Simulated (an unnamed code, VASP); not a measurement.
# One calculation of Mn3Si, two programs

```
Mn Si
1.0
     2.79120    0.00000    0.00000
     0.00000    2.79120    0.00000
     0.00000    0.00000    5.68433
Mn Si
3 1
Direct
  0.00000 0.00000 0.74655
  0.00000 0.00000 0.25345
  0.50000 0.50000 0.00000
  0.50000 0.50000 0.50000
```

Alike in both runs: task single point; functional BLYP; k mesh 10 × 10 × 5; collinear spin.

|  | VASP | unnamed code |
| --- | --- | --- |
| version | VASP 6.6.1 | unnamed code |
| potentials or method | VASP PAW PBE potentials, release 64 (Mn_pv, Si), cutoff 520 eV | plane waves |
| occupations | fermi-dirac, width 0.1 eV | fermi-dirac |
| valence electrons in the cell | 43 | 49 |

```tsv
	VASP	unnamed code	unnamed code less VASP
gap on the k mesh at the Fermi level (eV)	none	none	-
net moment per atom (μB)	0.29	0.28	-0.011
size of the moment on the site where the two differ most (μB)	1.72	1.57	-0.149
```

VASP's potentials were made for PBE, not for BLYP. Site moments also hang on the region over which each program counts them. A gap of «none» marks a metal or a gap that the smearing closes. VASP's potentials hold 43 valence electrons a cell and the unnamed code's 49, so a difference there can come from the potentials and not from the codes. The unnamed code's warnings: seeded moment not kept.
